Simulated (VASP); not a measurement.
# ScH3 (P4_132) in VASP: single point with PBE

Aim: the single point of ScH3 with PBE.

Everything below comes from runs of VASP 6.6.1. Logs are shortened: lines on timing, memory, paths and dates and some standing lists are left out, and cuts for length are marked.

**1. The cell of the first run**

The structure is cubic, space group P4_132 (No. 213). The conventional cell has a = 7.170 Å, b = 7.170 Å, c = 7.170 Å, α = 90.00°, β = 90.00°, γ = 90.00°. Sc (site symmetry 32) has 6 H at 2.20 Å within 2.9 Å. Within 2.9 Å of H (site symmetry 2) lie 2 Sc at 2.20 Å and 2 H at 2.20 Å.

The cell was generated, and may not be a known phase.

**2. Single point, PBE**

The input, INCAR:

```
SYSTEM = ScH3
PREC = Accurate
ENCUT = 520
EDIFF = 1E-6
ISMEAR = 0
SIGMA = 0.1
LREAL = Auto
LASPH = .TRUE.
NELM = 100
ALGO = Normal
ISIF = 2
LWAVE = .FALSE.
LCHARG = .FALSE.
GGA = PE
NBANDS = 42
```

The input, KPOINTS:

```
regular mesh
0
G
  4 4 4
  0 0 0
```

The input, POSCAR:

```
ScH3
1.0
    7.1703815300      0.0000000000      0.0000000000
    0.0000000000      7.1703815300      0.0000000000
    0.0000000000      0.0000000000      7.1703815300
Sc H
4 12
Direct
    0.8750000000      0.1250000000      0.6250000000
    0.3750000000      0.3750000000      0.3750000000
    0.1250000000      0.6250000000      0.8750000000
    0.6250000000      0.8750000000      0.1250000000
    0.6250000000      0.2500000000      0.5000000000
    0.1250000000      0.2500000000      0.5000000000
    0.0000000000      0.8750000000      0.7500000000
    0.0000000000      0.3750000000      0.7500000000
    0.7500000000      0.0000000000      0.3750000000
    0.7500000000      0.0000000000      0.8750000000
    0.2500000000      0.5000000000      0.1250000000
    0.2500000000      0.5000000000      0.6250000000
    0.5000000000      0.1250000000      0.2500000000
    0.5000000000      0.6250000000      0.2500000000
    0.8750000000      0.7500000000      0.0000000000
    0.3750000000      0.7500000000      0.0000000000
```

Potentials or basis: VASP PAW PBE potentials, release 64 (Sc_sv, H).

Launch:

```
> cat potpaw_PBE.64/Sc_sv/POTCAR potpaw_PBE.64/H/POTCAR > POTCAR
> mpirun -np 1 vasp_std > vasp.out
```

OUTCAR:

```text
SYSTEM = ScH3
   PREC = Accurate
   ENCUT = 520
   EDIFF = 1E-6
   ISMEAR = 0
   LREAL = Auto
   LASPH = .TRUE.
   NELM = 100
   ISIF = 2
   GGA = PE

 ion  position               nearest neighbor table
   1  0.875  0.125  0.625-
   2  0.375  0.375  0.375-
   3  0.125  0.625  0.875-
   4  0.625  0.875  0.125-
   5  0.625  0.250  0.500-
   6  0.125  0.250  0.500-
[... 8 lines left out ...]
  15  0.875  0.750  0.000-
  16  0.375  0.750  0.000-

  LATTYP: Found a simple cubic cell.
 ALAT       =     7.1703815300

  Lattice vectors:

 A1 = (   7.1703815300,   0.0000000000,   0.0000000000)
 A2 = (   0.0000000000,   7.1703815300,   0.0000000000)
 A3 = (   0.0000000000,   0.0000000000,   7.1703815300)

Analysis of symmetry for initial positions (statically):
=====================================================================
 Subroutine PRICEL returns:
 Original cell was already a primitive cell.

 Routine SETGRP: Setting up the symmetry group for a
 simple cubic supercell.

 Subroutine GETGRP returns: Found 24 space group operations
 (whereof  3 operations were pure point group operations)
 out of a pool of 48 trial point group operations.

The static configuration has the point symmetry C_3 .
 The point group associated with its full space group is O   .

Analysis of symmetry for dynamics (positions and initial velocities):
=====================================================================
 Subroutine PRICEL returns:
 Original cell was already a primitive cell.

 Routine SETGRP: Setting up the symmetry group for a
 simple cubic supercell.

 Subroutine GETGRP returns: Found 24 space group operations
 (whereof  3 operations were pure point group operations)
 out of a pool of 48 trial point group operations.

The dynamic configuration has the point symmetry C_3 .
 The point group associated with its full space group is O   .

 Subroutine INISYM returns: Found 24 space group operations
 (whereof  3 operations are pure point group operations),
 and found     1 'primitive' translations

----------------------------------------------------------------------------------------

                                     Primitive cell

  volume of cell :     368.6607

  direct lattice vectors                    reciprocal lattice vectors
     7.170381530  0.000000000  0.000000000     0.139462593  0.000000000  0.000000000
     0.000000000  7.170381530  0.000000000     0.000000000  0.139462593  0.000000000
     0.000000000  0.000000000  7.170381530     0.000000000  0.000000000  0.139462593

  length of vectors
     7.170381530  7.170381530  7.170381530     0.139462593  0.139462593  0.139462593

  position of ions in fractional coordinates (direct lattice)
     0.875000000  0.125000000  0.625000000
     0.375000000  0.375000000  0.375000000
     0.125000000  0.625000000  0.875000000
     0.625000000  0.875000000  0.125000000
     0.625000000  0.250000000  0.500000000
     0.125000000  0.250000000  0.500000000
[... 8 lines left out ...]
     0.875000000  0.750000000  0.000000000
     0.375000000  0.750000000  0.000000000

  ion indices of the primitive-cell ions
   primitive index   ion index
                 1           1
                 2           2
                 3           3
                 4           4
                 5           5
                 6           6
[... 8 lines left out ...]
                15          15
                16          16

----------------------------------------------------------------------------------------

 KPOINTS: regular mesh

Automatic generation of k-mesh.
 Grid dimensions read from file:
 generate k-points for:    4    4    4

 Generating k-lattice:

  Cartesian coordinates                     Fractional coordinates (reciprocal lattice)
     0.034865648  0.000000000  0.000000000     0.250000000  0.000000000  0.000000000
     0.000000000  0.034865648  0.000000000     0.000000000  0.250000000  0.000000000
     0.000000000  0.000000000  0.034865648     0.000000000  0.000000000  0.250000000

  Length of vectors
     0.034865648  0.034865648  0.034865648

  Shift w.r.t. Gamma in fractional coordinates (k-lattice)
     0.000000000  0.000000000  0.000000000

 Subroutine IBZKPT returns following result:
 ===========================================

 Found     10 irreducible k-points:

 Following reciprocal coordinates:
            Coordinates               Weight
  0.000000  0.000000  0.000000      1.000000
  0.250000  0.000000  0.000000      6.000000
  0.500000  0.000000  0.000000      3.000000
  0.250000  0.250000  0.000000     12.000000
  0.500000  0.250000  0.000000     12.000000
  0.500000  0.500000  0.000000      3.000000
  0.250000  0.250000  0.250000      8.000000
  0.500000  0.250000  0.250000     12.000000
  0.500000  0.500000  0.250000      6.000000
  0.500000  0.500000  0.500000      1.000000
   k-points           NKPTS =     10   k-points in BZ     NKDIM =     10   number of bands    NBANDS=     42
   number of dos      NEDOS =    301   number of ions     NIONS =     16
   total plane-waves  NPLWV = 157464
   dimension x,y,z NGX =    54 NGY =   54 NGZ =   54
   dimension x,y,z NGXF=   108 NGYF=  108 NGZF=  108
   ions per type =               4  12
   NGX,Y,Z   is equivalent  to a cutoff of  12.52, 12.52, 12.52 a.u.
   NGXF,Y,Z  is equivalent  to a cutoff of  25.04, 25.04, 25.04 a.u.
 SYSTEM =  ScH3
   PREC   = accura    normal or accurate (medium, high low for compatibility)
   ISTART =      0    job   : 0-new  1-cont  2-samecut
   ICHARG =      2    charge: 1-file 2-atom 10-const
   ISPIN  =      1    spin polarized calculation?
   LNONCOLLINEAR =      F non collinear calculations
   LSORBIT =      F    spin-orbit coupling
   LASPH  =      T    aspherical Exc in radial PAW
   ENCUT  =  520.0 eV  38.22 Ry    6.18 a.u.  13.33 13.33 13.33*2*pi/ulx,y,z
   NELM   =    100;   NELMIN=  2; NELMDL= -5     # of ELM steps
   EDIFF  = 0.1E-05   stopping-criterion for ELM
   LREAL  =      T    real-space projection
   EDIFFG = 0.1E-04   stopping-criterion for IOM
   NSW    =      0    number of steps for IOM
   IBRION =     -1    ionic relax: 0-MD 1-quasi-New 2-CG
   NFREE  =      0    steps in history (QN), initial steepest desc. (CG)
   ISIF   =      2    stress and relaxation
   ISYM   =      2    0-nonsym 1-usesym 2-fastsym
   POTIM  = 0.5000    time-step for ionic-motion
   TEBEG  =    0.0;   TEEND  =   0.0 temperature during run
   PSTRESS=    0.0 pullay stress
   NELECT =      56.0000    total number of electrons
   NUPDOWN=      -1.0000    fix difference up-down
   EMIN   =  10.00;   EMAX   =-10.00  energy-range for DOS
   EFERMI =   0.00;   METHOD = LEGACY
   ISMEAR =     0;   SIGMA  =   0.10  broadening in eV -4-tet -1-fermi 0-gaus
   EFERMI_NEDOS =   21; number of points for ismear=-14 and -15
   IALGO  =     38    algorithm
   IMIX   =      4    mixing-type and parameters
     AMIX     =   0.40;   BMIX     =  1.00
     AMIX_MAG =   1.60;   BMIX_MAG =  1.00
  volume/ion in A,a.u.               =      23.04       155.49
  Fermi-wavevector in a.u.,A,eV,Ry     =   0.873498  1.650672 10.381228  0.762999
  Thomas-Fermi vector in A             =   1.992897
   LORBIT       =      0    0 simple, 1 ext, 2 COOP (PROOUT), +10 PAW based schemes
   GGA     = PE    functional components
   LHFCALC =     F    Hartree Fock is set to
   AEXX    =    0.0000 exact exchange contribution
   IVDW    =     0    specifies the selected vdW correction
   LEPSILON=     F    determine dielectric tensor
   LRPA    =     F    only Hartree local field effects (RPA)
 non-spin polarized calculation
 Gauss-broadening in eV      SIGMA  =   0.10
  energy-cutoff  :      520.00
  volume of cell :      368.66
 maximum number of plane-waves:      9972
 NGX is ok and might be reduce to    54
   NGX = 27   NGY = 27   NGZ = 27

 number of electron      55.9999980 magnetization

 Free energy of the ion-electron system (eV)
  ---------------------------------------------------
  ext. energy  EPLUGINS =         0.00000000
  ---------------------------------------------------
  free energy    TOTEN  =       -63.12377770 eV

  energy without entropy =      -63.12377770  energy(sigma->0) =      -63.12377770

 E-fermi :  -2.6326     XC(G=0):  -5.6853

 val. band max:       -3.1992588105   @ k =   0.5000   0.0000   0.0000
 cond. band min:      -0.9139948469   @ k =   0.5000   0.0000   0.0000
 fundamental gap:      2.2852639636
 Fermi energy:        -2.6326174166

 k-point     1 :       0.0000    0.0000    0.0000
  band No.  band energies     occupation
      1     -52.6075      2.00000
      2     -52.6068      2.00000
      3     -52.6068      2.00000
      4     -52.6068      2.00000
      5     -31.1629      2.00000
      6     -31.1629      2.00000
[... 32 lines left out ...]
     39      -0.2052      0.00000
     40      -0.2052      0.00000

 k-point     2 :       0.2500    0.0000    0.0000
  band No.  band energies     occupation
      1     -52.6074      2.00000
      2     -52.6070      2.00000
      3     -52.6068      2.00000
      4     -52.6067      2.00000
      5     -31.1636      2.00000
      6     -31.1631      2.00000
[... 32 lines left out ...]
     39      -0.2129      0.00000
     40      -0.2078      0.00000

 k-point     3 :       0.5000    0.0000    0.0000
  band No.  band energies     occupation
      1     -52.6072      2.00000
      2     -52.6072      2.00000
      3     -52.6067      2.00000
      4     -52.6067      2.00000
      5     -31.1636      2.00000
      6     -31.1636      2.00000
[... 250 lines left out ...]
 k-point     9 :       0.5000    0.5000    0.2500
  band No.  band energies     occupation
      1     -52.6071      2.00000
      2     -52.6071      2.00000
      3     -52.6068      2.00000
      4     -52.6068      2.00000
      5     -31.1624      2.00000
      6     -31.1624      2.00000
[... 32 lines left out ...]
     39      -0.2976      0.00000
     40      -0.2975      0.00000

 k-point    10 :       0.5000    0.5000    0.5000
  band No.  band energies     occupation
      1     -52.6070      2.00000
      2     -52.6070      2.00000
      3     -52.6070      2.00000
      4     -52.6070      2.00000
      5     -31.1615      2.00000
      6     -31.1615      2.00000
[... 32 lines left out ...]
     39      -0.3649      0.00000
     40      -0.3489      0.00000
 [bands above 40 left out]

------------------------ aborting loop because EDIFF is reached ----------------------------------------

  FORCE on cell =-STRESS in cart. coord.  units (eV):
  Direction    XX          YY          ZZ          XY          YZ          ZX
  --------------------------------------------------------------------------------------
  -------------------------------------------------------------------------------------
  Total      -16.1668031    -16.1668031    -16.1668031     -0.0000000     -0.0000000      0.0000000
  in kB      -70.2599661    -70.2599661    -70.2599661     -0.0000000     -0.0000000      0.0000000
  external PRESSURE =     -70.2599661 kB  Pullay stress =       0.0000000 kB

 VOLUME and BASIS-vectors are now :
 -----------------------------------------------------------------------------
  energy-cutoff  :      520.00
  volume of cell :      368.66
      direct lattice vectors                 reciprocal lattice vectors
     7.170381530  0.000000000  0.000000000     0.139462593  0.000000000  0.000000000
     0.000000000  7.170381530  0.000000000     0.000000000  0.139462593  0.000000000
     0.000000000  0.000000000  7.170381530     0.000000000  0.000000000  0.139462593

 POSITION                                       TOTAL-FORCE (eV/Angst)
 -----------------------------------------------------------------------------------
      6.27408      0.89630      4.48149        -0.000000     -0.000000      0.000000
      2.68889      2.68889      2.68889        -0.000000     -0.000000      0.000000
      0.89630      4.48149      6.27408        -0.000000     -0.000000      0.000000
      4.48149      6.27408      0.89630        -0.000000     -0.000000      0.000000
      4.48149      1.79260      3.58519        -0.000000      0.423906      0.423906
      0.89630      1.79260      3.58519        -0.000000     -0.423906     -0.423906
[... 8 lines left out ...]
      6.27408      5.37779      0.00000        -0.000000     -0.423906      0.423906
      2.68889      5.37779      0.00000        -0.000000      0.423906     -0.423906
 -----------------------------------------------------------------------------------
    total drift:                               -0.000000      0.000000      0.000000

  FREE ENERGIE OF THE ION-ELECTRON SYSTEM (eV)
  ---------------------------------------------------
  free  energy   TOTEN  =       -63.1237777014 eV

  energy  without entropy=      -63.1237777014  energy(sigma->0) =      -63.12377770
```

Run time: 5.9 min. Hardware: 1 thread of Oxide Virtual Turin-like, shared host; peak memory 0.38 GiB.

Results:

```yaml
Free_energy: -63.1238 eV
Pressure: -7.0 GPa
Band_gap_on_the_k_mesh: 2.29 eV
```

Caveat: the cell stands under tension.
